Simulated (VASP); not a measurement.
# P (Im-3m) in VASP: single point with LDA

Aim: the single point of P with LDA.

Everything below comes from runs of VASP 6.6.1. Logs are shortened: lines on timing, memory, paths and dates and some standing lists are left out, and cuts for length are marked.

### Step 1. The cell of the first run

Symmetry: Im-3m, No. 229, cubic system. Conventional cell: a = 2.304 Å, b = 2.304 Å, c = 2.304 Å, α = 90.00°, β = 90.00°, γ = 90.00°. P (site symmetry m-3m) has 14 P at 2.00 to 2.30 Å within 2.6 Å.

This isn't the form of P at room conditions, which is orthorhombic.

### Step 2. Single point, LDA (6.11 Å³/atom)

Input file POSCAR:

```
P
1.0
   -1.1519580836      1.1519580836      1.1519580836
    1.1519580836     -1.1519580836      1.1519580836
    1.1519580836      1.1519580836     -1.1519580836
P
1
Direct
    0.0000000000      0.0000000000      0.0000000000
```

Input file INCAR.step1:

```
ALGO     = Normal         # electronic algorithm
EDIFF    = 1E-6           # SCF threshold, eV
ENCUT    = 400            # plane-wave cutoff, eV
GGA      = CA             # functional
GGA_COMPAT= False        
ISIF     = 2              # what is computed and relaxed
ISMEAR   = -1             # smearing method
LASPH    = True           # aspherical terms in the spheres
LCHARG   = True           # write CHGCAR
LORBIT   = 11             # projections on sites
LREAL    = False          # projectors in reciprocal space
LWAVE    = False          # write WAVECAR
NBANDS   = 8              # bands
NEDOS    = 2001           # points of the DOS
NELM     = 120            # most SCF steps
PREC     = Accurate       # precision mode
SIGMA    = 0.05           # smearing width, eV
```

Input file KPOINTS.step1:

```
k-points
0
Gamma
  17 17 17
```

Input file INCAR.step2:

```
ALGO     = Normal         # electronic algorithm
EDIFF    = 1E-6           # SCF threshold, eV
ENCUT    = 400            # plane-wave cutoff, eV
GGA      = CA             # functional
GGA_COMPAT= False        
ICHARG   = 11             # starting density
ISIF     = 2              # what is computed and relaxed
ISMEAR   = -5             # smearing method
LASPH    = True           # aspherical terms in the spheres
LCHARG   = False          # write CHGCAR
LORBIT   = 11             # projections on sites
LREAL    = False          # projectors in reciprocal space
LWAVE    = False          # write WAVECAR
NBANDS   = 8              # bands
NEDOS    = 1001           # points of the DOS
NELM     = 120            # most SCF steps
PREC     = Accurate       # precision mode
SIGMA    = 0.05           # smearing width, eV
```

Input file KPOINTS.step2:

```
k-points
0
Gamma
  26 26 26
```

Potentials or basis: VASP PAW LDA potentials, release 64 (P).

On the command line:

```bash
$ cat potpaw_LDA.64/P/POTCAR > POTCAR
$ cp INCAR.step1 INCAR
$ cp KPOINTS.step1 KPOINTS
$ mpirun -np 1 vasp_std > vasp.out
$ cp INCAR.step2 INCAR
$ cp KPOINTS.step2 KPOINTS
$ mpirun -np 1 vasp_std > vasp.out
```

OUTCAR:

```text
EDIFF = 1E-6
   ENCUT = 400
   GGA = CA
   ICHARG = 11
   ISIF = 2
   ISMEAR = -5
   LASPH = True
   LORBIT = 11
   LREAL = False
   NELM = 120
   PREC = Accurate

 ion  position               nearest neighbor table
   1  0.000  0.000  0.000-

  LATTYP: Found a body centered cubic cell.
 ALAT       =     2.3039161672

  Lattice vectors:

 A1 = (  -1.1519580836,   1.1519580836,   1.1519580836)
 A2 = (   1.1519580836,  -1.1519580836,   1.1519580836)
 A3 = (   1.1519580836,   1.1519580836,  -1.1519580836)

Analysis of symmetry for initial positions (statically):
=====================================================================
 Subroutine PRICEL returns:
 Original cell was already a primitive cell.

 Routine SETGRP: Setting up the symmetry group for a
 body centered cubic supercell.

 Subroutine GETGRP returns: Found 48 space group operations
 (whereof 48 operations were pure point group operations)
 out of a pool of 48 trial point group operations.

The static configuration has the point symmetry O_h .

Analysis of symmetry for dynamics (positions and initial velocities):
=====================================================================
 Subroutine PRICEL returns:
 Original cell was already a primitive cell.

 Routine SETGRP: Setting up the symmetry group for a
 body centered cubic supercell.

 Subroutine GETGRP returns: Found 48 space group operations
 (whereof 48 operations were pure point group operations)
 out of a pool of 48 trial point group operations.

The dynamic configuration has the point symmetry O_h .

 Subroutine INISYM returns: Found 48 space group operations
 (whereof 48 operations are pure point group operations),
 and found     1 'primitive' translations

----------------------------------------------------------------------------------------

                                     Primitive cell

  volume of cell :       6.1146

  direct lattice vectors                    reciprocal lattice vectors
    -1.151958084  1.151958084  1.151958084     0.000000000  0.434043571  0.434043571
     1.151958084 -1.151958084  1.151958084     0.434043571  0.000000000  0.434043571
     1.151958084  1.151958084 -1.151958084     0.434043571  0.434043571  0.000000000

  length of vectors
     1.995249929  1.995249929  1.995249929     0.613830304  0.613830304  0.613830304

  position of ions in fractional coordinates (direct lattice)
     0.000000000  0.000000000  0.000000000

  ion indices of the primitive-cell ions
   primitive index   ion index
                 1           1

----------------------------------------------------------------------------------------

 KPOINTS: k-points

Automatic generation of k-mesh.
 Grid dimensions read from file:
 generate k-points for:   26   26   26

 Generating k-lattice:

  Cartesian coordinates                     Fractional coordinates (reciprocal lattice)
     0.000000000  0.016693983  0.016693983     0.038461538  0.000000000  0.000000000
     0.016693983  0.000000000  0.016693983     0.000000000  0.038461538  0.000000000
     0.016693983  0.016693983  0.000000000     0.000000000  0.000000000  0.038461538

  Length of vectors
     0.023608858  0.023608858  0.023608858

  Shift w.r.t. Gamma in fractional coordinates (k-lattice)
     0.000000000  0.000000000  0.000000000

 TETIRR: Found  21036 inequivalent tetrahedra from   105456

 Subroutine IBZKPT returns following result:
 ===========================================

 Found    511 irreducible k-points:

 Following reciprocal coordinates:
            Coordinates               Weight
  0.000000  0.000000  0.000000      1.000000
  0.038462  0.000000  0.000000     12.000000
  0.076923  0.000000  0.000000     12.000000
  0.115385  0.000000  0.000000     12.000000
  0.153846  0.000000  0.000000     12.000000
  0.192308  0.000000  0.000000     12.000000
[... 16 lines left out ...]
  0.346154  0.038462  0.000000     48.000000
  0.384615  0.038462  0.000000     48.000000
 [... further k-points ...]
   k-points           NKPTS =    511   k-points in BZ     NKDIM =    511   number of bands    NBANDS=      8
   number of dos      NEDOS =   1001   number of ions     NIONS =      1
   total plane-waves  NPLWV =   2744
   dimension x,y,z NGX =    14 NGY =   14 NGZ =   14
   dimension x,y,z NGXF=    28 NGYF=   28 NGZF=   28
   ions per type =               1
   NGX,Y,Z   is equivalent  to a cutoff of  11.66, 11.66, 11.66 a.u.
   NGXF,Y,Z  is equivalent  to a cutoff of  23.33, 23.33, 23.33 a.u.
 SYSTEM =  unknown system
   PREC   = accura    normal or accurate (medium, high low for compatibility)
   ISTART =      0    job   : 0-new  1-cont  2-samecut
   ICHARG =     11    charge: 1-file 2-atom 10-const
   ISPIN  =      1    spin polarized calculation?
   LNONCOLLINEAR =      F non collinear calculations
   LSORBIT =      F    spin-orbit coupling
   LASPH  =      T    aspherical Exc in radial PAW
   ENCUT  =  400.0 eV  29.40 Ry    5.42 a.u.   3.25  3.25  3.25*2*pi/ulx,y,z
   NELM   =    120;   NELMIN=  2; NELMDL=  0     # of ELM steps
   EDIFF  = 0.1E-05   stopping-criterion for ELM
   LREAL  =      F    real-space projection
   EDIFFG = 0.1E-04   stopping-criterion for IOM
   NSW    =      0    number of steps for IOM
   IBRION =     -1    ionic relax: 0-MD 1-quasi-New 2-CG
   NFREE  =      0    steps in history (QN), initial steepest desc. (CG)
   ISIF   =      2    stress and relaxation
   ISYM   =      2    0-nonsym 1-usesym 2-fastsym
   POTIM  = 0.5000    time-step for ionic-motion
   TEBEG  =    0.0;   TEEND  =   0.0 temperature during run
   PSTRESS=    0.0 pullay stress
   NELECT =       5.0000    total number of electrons
   NUPDOWN=      -1.0000    fix difference up-down
   EMIN   =  10.00;   EMAX   =-10.00  energy-range for DOS
   EFERMI =   0.00;   METHOD = LEGACY
   ISMEAR =    -5;   SIGMA  =   0.05  broadening in eV -4-tet -1-fermi 0-gaus
   EFERMI_NEDOS =   21; number of points for ismear=-14 and -15
   IALGO  =     38    algorithm
   IMIX   =      4    mixing-type and parameters
     AMIX     =   0.40;   BMIX     =  1.00
     AMIX_MAG =   1.60;   BMIX_MAG =  1.00
  volume/ion in A,a.u.               =       6.11        41.26
  Fermi-wavevector in a.u.,A,eV,Ry     =   1.530881  2.892946 31.886577  2.343597
  Thomas-Fermi vector in A             =   2.638303
   LORBIT       =     11    0 simple, 1 ext, 2 COOP (PROOUT), +10 PAW based schemes
   GGA     = CA    functional components
   LHFCALC =     F    Hartree Fock is set to
   AEXX    =    0.0000 exact exchange contribution
   IVDW    =     0    specifies the selected vdW correction
   LEPSILON=     F    determine dielectric tensor
   LRPA    =     F    only Hartree local field effects (RPA)
 non-spin polarized calculation
 Fermi weights with tetrahedron method with Bloechl corrections
  energy-cutoff  :      400.00
  volume of cell :        6.11
 maximum number of plane-waves:       135
 NGX is ok and might be reduce to    14

 number of electron       5.0000000 magnetization

 Free energy of the ion-electron system (eV)
  ---------------------------------------------------
  ext. energy  EPLUGINS =         0.00000000
  ---------------------------------------------------
  free energy    TOTEN  =        -0.35460921 eV

  energy without entropy =       -0.35460921  energy(sigma->0) =       -0.35460921

 E-fermi :  26.9169     XC(G=0): -15.5888

 val. band max:       27.0992609761   @ k =  -0.4615  -0.4615   0.3846
 cond. band min:      26.7906275524   @ k =   0.2308   0.1538   0.1538
 fundamental gap:     -0.3086334237
 Fermi energy:        26.9168768957

 k-point     1 :       0.0000    0.0000    0.0000
  band No.  band energies     occupation
      1      -1.4061      2.00000
      2      41.8476      0.00000
      3      41.8476      0.00000
      4      41.8476      0.00000
      5      47.6073      0.00000
      6      47.6073      0.00000
      7      47.6073      0.00000
      8      48.6222      0.00000

 k-point     2 :       0.0385    0.0000    0.0000
  band No.  band energies     occupation
      1      -1.3273      2.00000
      2      41.1033      0.00000
      3      41.5147      0.00000
      4      41.5435      0.00000
      5      46.9099      0.00000
      6      47.4671      0.00000
      7      48.0891      0.00000
      8      48.1479      0.00000

 k-point     3 :       0.0769    0.0000    0.0000
  band No.  band energies     occupation
      1      -1.0916      2.00000
      2      39.1366      0.00000
      3      40.7167      0.00000
      4      40.7446      0.00000
      5      45.7277      0.00000
      6      46.5905      0.00000
      7      48.3624      0.00000
      8      49.3008      0.00000

 k-point     4 :       0.1154    0.0000    0.0000
  band No.  band energies     occupation
      1      -0.6996      2.00000
      2      36.5355      0.00000
      3      39.6825      0.00000
      4      39.7714      0.00000
      5      44.4893      0.00000
      6      45.7655      0.00000
      7      48.9216      0.00000
      8      49.8825      0.00000

 k-point     5 :       0.1538    0.0000    0.0000
  band No.  band energies     occupation
      1      -0.1526      2.00000
      2      33.7182      0.00000
      3      38.5385      0.00000
      4      38.8296      0.00000
      5      43.3028      0.00000
      6      45.0485      0.00000
      7      49.6422      0.00000
      8      50.3332      0.00000
[... 177 lines left out ...]
 k-point    22 :       0.3077    0.0385    0.0000
  band No.  band energies     occupation
      1       4.2265      2.00000
      2      21.5723      2.00000
      3      33.2895      0.00000
      4      35.6877      0.00000
      5      39.7933      0.00000
      6      42.9741      0.00000
      7      52.5100      0.00000
      8      55.4757      0.00000

 k-point    23 :       0.3462    0.0385    0.0000
  band No.  band energies     occupation
      1       5.5792      2.00000
      2      19.1619      2.00000
      3      32.7143      0.00000
      4      35.2349      0.00000
      5      39.2657      0.00000
      6      42.5712      0.00000
      7      53.5199      0.00000
      8      56.7453      0.00000

 k-point    24 :       0.3846    0.0385    0.0000
  band No.  band energies     occupation
      1       7.0585      2.00000
      2      16.8889      2.00000
      3      32.2789      0.00000
      4      34.8960      0.00000
      5      38.8684      0.00000
      6      42.2556      0.00000
      7      54.5377      0.00000
      8      58.0221      0.00000

 [... further k-points ...]

------------------------ aborting loop because EDIFF is reached ----------------------------------------

  FORCE on cell =-STRESS in cart. coord.  units (eV):
  Direction    XX          YY          ZZ          XY          YZ          ZX
  --------------------------------------------------------------------------------------
  -------------------------------------------------------------------------------------
  Total       16.5313924     16.5313924     16.5313924     -0.0000000      0.0000000      0.0000000
  in kB     4331.6164723   4331.6164723   4331.6164723     -0.0000000      0.0000000      0.0000000
  external PRESSURE =    4331.6164723 kB  Pullay stress =       0.0000000 kB

 VOLUME and BASIS-vectors are now :
 -----------------------------------------------------------------------------
  energy-cutoff  :      400.00
  volume of cell :        6.11
      direct lattice vectors                 reciprocal lattice vectors
    -1.151958084  1.151958084  1.151958084     0.000000000  0.434043571  0.434043571
     1.151958084 -1.151958084  1.151958084     0.434043571  0.000000000  0.434043571
     1.151958084  1.151958084 -1.151958084     0.434043571  0.434043571  0.000000000

 POSITION                                       TOTAL-FORCE (eV/Angst)
 -----------------------------------------------------------------------------------
      0.00000      0.00000      0.00000         0.000000      0.000000     -0.000000
 -----------------------------------------------------------------------------------
    total drift:                                0.000000     -0.000000      0.000000

  FREE ENERGIE OF THE ION-ELECTRON SYSTEM (eV)
  ---------------------------------------------------
  free  energy   TOTEN  =        -0.3546092073 eV

  energy  without entropy=       -0.3546092073  energy(sigma->0) =       -0.35460921

 total charge

# of ion       s       p       d       tot
------------------------------------------
    1        1.091   1.845   0.000   2.936
```

It took 29 s on 1 thread of Intel Xeon (Emerald Rapids), shared host; peak memory 0.15 GiB.

What came out:

* Valence electrons inside the program's atomic spheres: P 2.94

Caveat: an odd number of electrons without spin polarisation forces a metal; a magnetic or distorted state may lie lower.
